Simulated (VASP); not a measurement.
# H9C37F3 in VASP: single point with PBEsol

Aim: the single point of H9C37F3 with PBEsol.

Everything below comes from runs of VASP 6.6.1. Logs are shortened: lines on timing, memory, paths and dates and some standing lists are left out, and cuts for length are marked.

### 1 The cell of the first run

The cell holds a slab with vacuum, 49 atoms: a = 7.573 Å, b = 7.573 Å, c = 18.676 Å, α = 90.00°, β = 90.00°, γ = 60.00°.

### 2 Single point, PBEsol

File INCAR:

```
SYSTEM = H9C37F3
ALGO     = Normal         ! electronic algorithm
EDIFF    = 1E-6           ! SCF threshold, eV
ENCUT    = 520            ! plane-wave cutoff, eV
GGA      = PS             ! functional
GGA_COMPAT= .False.      
ISIF     = 2              ! what is computed and relaxed
ISMEAR   = -1             ! smearing method
LASPH    = .True.         ! aspherical terms in the spheres
LCHARG   = .False.        ! write CHGCAR
LREAL    = Auto         
LWAVE    = .False.        ! write WAVECAR
NBANDS   = 119            ! bands
NELM     = 120            ! most SCF steps
NELMDL   = -8           
PREC     = Accurate       ! precision mode
SIGMA    = 0.05           ! smearing width, eV
```

File KPOINTS:

```
k-points
0
Gamma
  2 2 1
  0 0 0
```

File POSCAR:

```
H9C37F3
1.0
    7.5731140000      0.0000000000      0.0000000000
    3.7865570000      6.5585090000      0.0000000000
    0.0000000000      0.0000000000     18.6764260000
H C F
9 37 3
Direct
    0.1111147742      0.1111075703      0.0535434349
    0.4444518928      0.1111075703      0.0535434349
    0.7777758069      0.1111075703      0.0535434349
    0.1111143543      0.4444455287      0.0535434349
    0.4444382683      0.4444455287      0.0535434349
    0.7777753870      0.4444455287      0.0535434349
    0.1111139344      0.7777834871      0.0535434349
    0.4444378485      0.7777834871      0.0535434349
    0.7777749671      0.7777834871      0.0535434349
    0.1111147742      0.1111075703      0.1124412133
    0.4444518928      0.1111075703      0.1124412133
    0.7777758069      0.1111075703      0.1124412133
    0.1111143543      0.4444455287      0.1124412133
    0.4444382683      0.4444455287      0.1124412133
    0.7777753870      0.4444455287      0.1124412133
    0.1111139344      0.7777834871      0.1124412133
    0.4444378485      0.7777834871      0.1124412133
    0.7777749671      0.7777834871      0.1124412133
   -0.1111075703      0.2222151407      0.1400321453
    0.2222295483      0.2222151407      0.1400321453
    0.5555534624      0.2222151407      0.1400321453
   -0.1111079902      0.5555530990      0.1400321453
    0.2222291285      0.5555530990      0.1400321453
    0.5555530425      0.5555530990      0.1400321453
   -0.1111084100      0.8888910574      0.1400321453
    0.2222155040      0.8888910574      0.1400321453
    0.5555526227      0.8888910574      0.1400321453
   -0.1107081873      0.2230537459      0.2322928380
    0.2207395778      0.2232672091      0.2327051225
    0.5544398571      0.2245479880      0.2227621066
   -0.1109600027      0.5550194412      0.2315860647
    0.2205745743      0.5566966516      0.2300493681
    0.5559589545      0.5565899201      0.2302796049
   -0.1103237573      0.8889063048      0.2281057414
    0.2218623711      0.8893332311      0.2297870053
    0.5554249161      0.8895161995      0.2296852728
   -0.0009070717      0.0014180052      0.2455287752
    0.3324269095      0.0016619631      0.2451968059
    0.6660952274      0.0069680472      0.2593376270
   -0.0002399989      0.3329720215      0.2456037360
    0.3313395189      0.3339783478      0.2454859404
    0.6667283853      0.3341003268      0.2453146014
   -0.0014321176      0.6669503694      0.2459678313
    0.3334525303      0.6668131430      0.2454163339
    0.6671541977      0.6670875957      0.2454484600
    0.6957108328      0.0997482812      0.3650966197
    0.8695723045     -0.0209346362      0.3967033093
    0.6495588449      0.2832960967      0.3927571581
    0.5618492582      0.0664327822      0.3961518119
```

Potentials or basis: VASP PAW PBE potentials, release 64 (H, C, F).

Launch:

```sh
$ cat potpaw_PBE.64/H/POTCAR potpaw_PBE.64/C/POTCAR potpaw_PBE.64/F/POTCAR > POTCAR
$ mpirun -np 1 vasp_std > vasp.out
```

OUTCAR:

```text
SYSTEM = H9C37F3
   EDIFF = 1E-6
   ENCUT = 520
   GGA = PS
   ISIF = 2
   ISMEAR = -1
   LASPH = .True.
   LREAL = Auto
   NELM = 120
   NELMDL = -8
   PREC = Accurate

 ion  position               nearest neighbor table
   1  0.111  0.111  0.054-  10 1.10
   2  0.444  0.111  0.054-  11 1.10
   3  0.778  0.111  0.054-  12 1.10
   4  0.111  0.444  0.054-  13 1.10
   5  0.444  0.444  0.054-  14 1.10
   6  0.778  0.444  0.054-  15 1.10
   7  0.111  0.778  0.054-  16 1.10
   8  0.444  0.778  0.054-  17 1.10
   9  0.778  0.778  0.054-  18 1.10
  10  0.111  0.111  0.112-   1 1.10  26 1.55  19 1.55  20 1.55
  11  0.444  0.111  0.112-   2 1.10  21 1.55  27 1.55  20 1.55
  12  0.778  0.111  0.112-   3 1.10  25 1.55  21 1.55  19 1.55
  13  0.111  0.444  0.112-   4 1.10  22 1.55  23 1.55  20 1.55
  14  0.444  0.444  0.112-   5 1.10  23 1.55  24 1.55  21 1.55
  15  0.778  0.444  0.112-   6 1.10  24 1.55  22 1.55  19 1.55
[... 19 lines left out ...]
  35  0.222  0.889  0.230-  44 1.49  38 1.49  37 1.49  26 1.68
  36  0.555  0.890  0.230-  45 1.49  38 1.49  39 1.60  27 1.67
  37  0.999  0.001  0.246-  28 1.47  35 1.49  34 1.49
  38  0.332  0.002  0.245-  29 1.47  35 1.49  36 1.49
  39  0.666  0.007  0.259-  34 1.58  30 1.58  36 1.60
  40  1.000  0.333  0.246-  28 1.47  29 1.47  31 1.48
  41  0.331  0.334  0.245-  29 1.47  32 1.49  30 1.52
  42  0.667  0.334  0.245-  28 1.48  33 1.49  30 1.51
  43  0.999  0.667  0.246-  31 1.48  32 1.49  34 1.49
  44  0.333  0.667  0.245-  33 1.49  35 1.49  32 1.49
  45  0.667  0.667  0.245-  31 1.48  33 1.48  36 1.49
  46  0.696  0.100  0.365-  49 1.30  47 1.31  48 1.35
  47  0.870  0.979  0.397-  46 1.31
  48  0.650  0.283  0.393-  46 1.35
  49  0.562  0.066  0.396-  46 1.30

  LATTYP: Found a hexagonal cell.
 ALAT       =     7.5731139049
 C/A-ratio  =     2.4661488305

  Lattice vectors:

 A1 = (  -3.7865570000,  -6.5585090000,   0.0000000000)
 A2 = (   7.5731140000,   0.0000000000,   0.0000000000)
 A3 = (   0.0000000000,   0.0000000000,  18.6764260000)

Analysis of symmetry for initial positions (statically):
=====================================================================
 Subroutine PRICEL returns:
 Original cell was already a primitive cell.

 Routine SETGRP: Setting up the symmetry group for a
 hexagonal supercell.

 Subroutine GETGRP returns: Found  1 space group operations
 (whereof  1 operations were pure point group operations)
 out of a pool of 24 trial point group operations.

The static configuration has the point symmetry C_1 .

Analysis of symmetry for dynamics (positions and initial velocities):
=====================================================================
 Subroutine PRICEL returns:
 Original cell was already a primitive cell.

 Routine SETGRP: Setting up the symmetry group for a
 hexagonal supercell.

 Subroutine GETGRP returns: Found  1 space group operations
 (whereof  1 operations were pure point group operations)
 out of a pool of 24 trial point group operations.

The dynamic configuration has the point symmetry C_1 .

 Subroutine INISYM returns: Found  1 space group operations
 (whereof  1 operations are pure point group operations),
 and found     1 'primitive' translations

----------------------------------------------------------------------------------------

                                     Primitive cell

  volume of cell :     927.6270

  direct lattice vectors                    reciprocal lattice vectors
     7.573114000  0.000000000  0.000000000     0.132046078 -0.076236840  0.000000000
     3.786557000  6.558509000  0.000000000     0.000000000  0.152473680  0.000000000
     0.000000000  0.000000000 18.676426000     0.000000000  0.000000000  0.053543435

  length of vectors
     7.573114000  7.573113905 18.676426000     0.152473678  0.152473680  0.053543435

  position of ions in fractional coordinates (direct lattice)
     0.111114774  0.111107570  0.053543435
     0.444451893  0.111107570  0.053543435
     0.777775807  0.111107570  0.053543435
     0.111114354  0.444445529  0.053543435
     0.444438268  0.444445529  0.053543435
     0.777775387  0.444445529  0.053543435
[... 41 lines left out ...]
     0.649558845  0.283296097  0.392757158
     0.561849258  0.066432782  0.396151812

  ion indices of the primitive-cell ions
   primitive index   ion index
                 1           1
                 2           2
                 3           3
                 4           4
                 5           5
                 6           6
[... 41 lines left out ...]
                48          48
                49          49

----------------------------------------------------------------------------------------

 KPOINTS: k-points

Automatic generation of k-mesh.
 Grid dimensions read from file:
 generate k-points for:    2    2    1

 Generating k-lattice:

  Cartesian coordinates                     Fractional coordinates (reciprocal lattice)
     0.066023039 -0.038118420  0.000000000     0.500000000  0.000000000  0.000000000
     0.000000000  0.076236840  0.000000000     0.000000000  0.500000000  0.000000000
     0.000000000  0.000000000  0.053543435     0.000000000  0.000000000  1.000000000

  Length of vectors
     0.076236839  0.076236840  0.053543435

  Shift w.r.t. Gamma in fractional coordinates (k-lattice)
     0.000000000  0.000000000  0.000000000

 Subroutine IBZKPT returns following result:
 ===========================================

 Found      4 irreducible k-points:

 Following reciprocal coordinates:
            Coordinates               Weight
  0.000000  0.000000  0.000000      1.000000
  0.500000  0.000000  0.000000      1.000000
  0.500000  0.500000  0.000000      1.000000
  0.000000  0.500000  0.000000      1.000000
   k-points           NKPTS =      4   k-points in BZ     NKDIM =      4   number of bands    NBANDS=    119
   number of dos      NEDOS =    301   number of ions     NIONS =     49
   total plane-waves  NPLWV = 439040
   dimension x,y,z NGX =    56 NGY =   56 NGZ =  140
   dimension x,y,z NGXF=   112 NGYF=  112 NGZF=  280
   ions per type =               9  37   3
   NGX,Y,Z   is equivalent  to a cutoff of  12.29, 12.29, 12.46 a.u.
   NGXF,Y,Z  is equivalent  to a cutoff of  24.59, 24.59, 24.92 a.u.
 SYSTEM =  H9C37F3
   PREC   = accura    normal or accurate (medium, high low for compatibility)
   ISTART =      0    job   : 0-new  1-cont  2-samecut
   ICHARG =      2    charge: 1-file 2-atom 10-const
   ISPIN  =      1    spin polarized calculation?
   LNONCOLLINEAR =      F non collinear calculations
   LSORBIT =      F    spin-orbit coupling
   LASPH  =      T    aspherical Exc in radial PAW
   ENCUT  =  520.0 eV  38.22 Ry    6.18 a.u.  14.08 14.08 34.73*2*pi/ulx,y,z
   NELM   =    120;   NELMIN=  2; NELMDL= -8     # of ELM steps
   EDIFF  = 0.1E-05   stopping-criterion for ELM
   LREAL  =      T    real-space projection
   EDIFFG = 0.1E-04   stopping-criterion for IOM
   NSW    =      0    number of steps for IOM
   IBRION =     -1    ionic relax: 0-MD 1-quasi-New 2-CG
   NFREE  =      0    steps in history (QN), initial steepest desc. (CG)
   ISIF   =      2    stress and relaxation
   ISYM   =      2    0-nonsym 1-usesym 2-fastsym
   POTIM  = 0.5000    time-step for ionic-motion
   TEBEG  =    0.0;   TEEND  =   0.0 temperature during run
   PSTRESS=    0.0 pullay stress
   NELECT =     178.0000    total number of electrons
   NUPDOWN=      -1.0000    fix difference up-down
   EMIN   =  10.00;   EMAX   =-10.00  energy-range for DOS
   EFERMI =   0.00;   METHOD = LEGACY
   ISMEAR =    -1;   SIGMA  =   0.05  broadening in eV -4-tet -1-fermi 0-gaus
   EFERMI_NEDOS =   21; number of points for ismear=-14 and -15
   IALGO  =     38    algorithm
   IMIX   =      4    mixing-type and parameters
     AMIX     =   0.40;   BMIX     =  1.00
     AMIX_MAG =   1.60;   BMIX_MAG =  1.00
  volume/ion in A,a.u.               =      18.93       127.75
  Fermi-wavevector in a.u.,A,eV,Ry     =   0.944257  1.784388 12.131253  0.891622
  Thomas-Fermi vector in A             =   2.072045
   LORBIT       =      0    0 simple, 1 ext, 2 COOP (PROOUT), +10 PAW based schemes
   GGA     = PS    functional components
   LHFCALC =     F    Hartree Fock is set to
   AEXX    =    0.0000 exact exchange contribution
   IVDW    =     0    specifies the selected vdW correction
   LEPSILON=     F    determine dielectric tensor
   LRPA    =     F    only Hartree local field effects (RPA)
 non-spin polarized calculation
  energy-cutoff  :      520.00
  volume of cell :      927.63
 maximum number of plane-waves:     24987
   NGX = 29   NGY = 29   NGZ = 69

 number of electron     177.9999964 magnetization

 Free energy of the ion-electron system (eV)
  ---------------------------------------------------
  ext. energy  EPLUGINS =         0.00000000
  ---------------------------------------------------
  free energy    TOTEN  =      -380.63305821 eV

  energy without entropy =     -380.48553068  energy(sigma->0) =     -380.55929445

 E-fermi :  -0.1586     XC(G=0):  -4.6923

 val. band max:       -0.1994896297   @ k =   0.0000   0.0000   0.0000
 cond. band min:      -0.1408440499   @ k =   0.0000   0.0000   0.0000
 fundamental gap:      0.0586455798
 Fermi energy:        -0.1586318879

 k-point     1 :       0.0000    0.0000    0.0000
  band No.  band energies     occupation
      1     -29.2997      2.00000
      2     -26.6071      2.00000
      3     -26.0731      2.00000
      4     -21.3271      2.00000
      5     -18.7482      2.00000
      6     -18.7164      2.00000
[... 93 lines left out ...]
    100       3.6836      0.00000
    101       3.6879      0.00000

 k-point     2 :       0.5000    0.0000    0.0000
  band No.  band energies     occupation
      1     -29.2996      2.00000
      2     -26.6071      2.00000
      3     -26.0731      2.00000
      4     -20.6838      2.00000
      5     -20.6276      2.00000
      6     -19.3561      2.00000
[... 93 lines left out ...]
    100       4.2517      0.00000
    101       4.2587      0.00000

 k-point     3 :       0.5000    0.5000    0.0000
  band No.  band energies     occupation
      1     -29.2996      2.00000
      2     -26.6071      2.00000
      3     -26.0731      2.00000
      4     -20.6936      2.00000
      5     -20.6168      2.00000
      6     -19.3545      2.00000
[... 93 lines left out ...]
    100       4.2468      0.00000
    101       4.2534      0.00000

 k-point     4 :       0.0000    0.5000    0.0000
  band No.  band energies     occupation
      1     -29.2996      2.00000
      2     -26.6071      2.00000
      3     -26.0731      2.00000
      4     -20.6947      2.00000
      5     -20.6154      2.00000
      6     -19.3404      2.00000
[... 93 lines left out ...]
    100       4.2509      0.00000
    101       4.2598      0.00000
 [bands above 101 left out]

------------------------ aborting loop because EDIFF is reached ----------------------------------------

  FORCE on cell =-STRESS in cart. coord.  units (eV):
  Direction    XX          YY          ZZ          XY          YZ          ZX
  --------------------------------------------------------------------------------------
  -------------------------------------------------------------------------------------
  Total       -3.3375277     -4.8239242    -22.9989411     -0.6892015     -4.5446578     -4.6096832
  in kB       -5.7645058     -8.3317776    -39.7232743     -1.1903739     -7.8494348     -7.9617453
  external PRESSURE =     -17.9398526 kB  Pullay stress =       0.0000000 kB

 VOLUME and BASIS-vectors are now :
 -----------------------------------------------------------------------------
  energy-cutoff  :      520.00
  volume of cell :      927.63
      direct lattice vectors                 reciprocal lattice vectors
     7.573114000  0.000000000  0.000000000     0.132046078 -0.076236840  0.000000000
     3.786557000  6.558509000  0.000000000     0.000000000  0.152473680  0.000000000
     0.000000000  0.000000000 18.676426000     0.000000000  0.000000000  0.053543435

 POSITION                                       TOTAL-FORCE (eV/Angst)
 -----------------------------------------------------------------------------------
      1.26220      0.72870      1.00000         0.005560      0.065771     -0.297535
      3.78660      0.72870      1.00000        -0.075513      0.003824     -0.349647
      6.31090      0.72870      1.00000         0.074050      0.015010     -0.356982
      2.52440      2.91490      1.00000        -0.015362     -0.032379     -0.324330
      5.04870      2.91490      1.00000         0.001107     -0.009209     -0.315560
      7.57310      2.91490      1.00000         0.023061     -0.023711     -0.325442
[... 41 lines left out ...]
      5.99190      1.85800      7.33530         0.429454      1.555225     -1.420445
      4.50650      0.43570      7.39870        -3.117810     -0.783625      0.638238
 -----------------------------------------------------------------------------------
    total drift:                               -0.018783     -0.007457     -0.072894

  FREE ENERGIE OF THE ION-ELECTRON SYSTEM (eV)
  ---------------------------------------------------
  free  energy   TOTEN  =      -380.6330582140 eV

  energy  without entropy=     -380.4855306768  energy(sigma->0) =     -380.55929445
```

It took 26 min on 1 thread of Intel Xeon 8259CL, shared host; peak memory 1 GiB.

Results:

```
Free energy            : -380.6331 eV
Largest force          : 3.278 eV/Å
Band gap on the k mesh : 0.06 eV
```

Forces on the atoms (eV/Å):
```
H    0.006  0.066 -0.298
H   -0.076  0.004 -0.350
H    0.074  0.015 -0.357
H   -0.015 -0.032 -0.324
H    0.001 -0.009 -0.316
H    0.023 -0.024 -0.325
H   -0.048  0.015 -0.316
H    0.081  0.026 -0.286
H   -0.006 -0.036 -0.357
C    0.022 -0.036  2.385
C   -0.050 -0.012  1.851
C    0.043 -0.019  1.836
C    0.030  0.025  2.368
C   -0.017  0.009  2.002
C    0.017  0.011  2.355
C   -0.019  0.019  2.194
C   -0.018  0.035  2.355
C    0.014 -0.042  2.054
C   -0.167 -0.014 -1.428
C    0.272 -0.159 -1.463
C    0.023 -0.498 -1.379
C   -0.058  0.257 -1.437
C    0.121  0.080 -1.397
C   -0.110 -0.031 -1.413
C   -0.343  0.281 -0.766
C   -0.065 -0.109 -1.503
C    0.651  0.412 -0.753
C   -0.225 -0.060 -0.199
C    0.231 -0.123 -0.139
C    0.009  0.060  2.199
C   -0.001  0.278 -0.071
C    0.084 -0.212  0.092
C   -0.078 -0.126  0.077
C   -0.094  0.311  0.784
C    0.072  0.152 -0.033
C   -0.116  0.135  1.221
C    0.144 -0.319 -0.607
C   -0.176 -0.397 -0.510
C    1.307  0.870 -2.124
C   -0.019  0.116 -0.212
C    0.604  0.067 -0.855
C   -0.442 -0.029 -0.959
C    0.154  0.146 -0.500
C   -0.049  0.228 -0.623
C   -0.186  0.134 -0.474
C   -0.646 -0.177 -0.743
F    1.730 -2.061 -0.474
F    0.429  1.555 -1.420
F   -3.118 -0.784  0.638
```

Levels at points of the mesh, in eV from the valence-band top:
```tsv
k point	band 86	band 87	band 88	band 89	band 90	band 91	band 92	band 93
(0.00, 0.00, 0.00)	-0.36	-0.32	-0.05	0.00	0.06	0.10	0.12	0.16
(0.50, 0.00, 0.00)	-0.18	-0.16	-0.09	-0.07	0.19	0.37	0.43	0.45
(0.50, 0.50, 0.00)	-0.20	-0.16	-0.09	-0.04	0.17	0.35	0.41	0.46
(0.00, 0.50, 0.00)	-0.21	-0.15	-0.10	-0.07	0.18	0.36	0.42	0.50
```

Caveat: the k points lie up to 0.48 Å⁻¹ apart; there is no dipole correction, which matters where the two faces differ; the PAW data sets were made with another functional, which shifts forces and pressure a little.
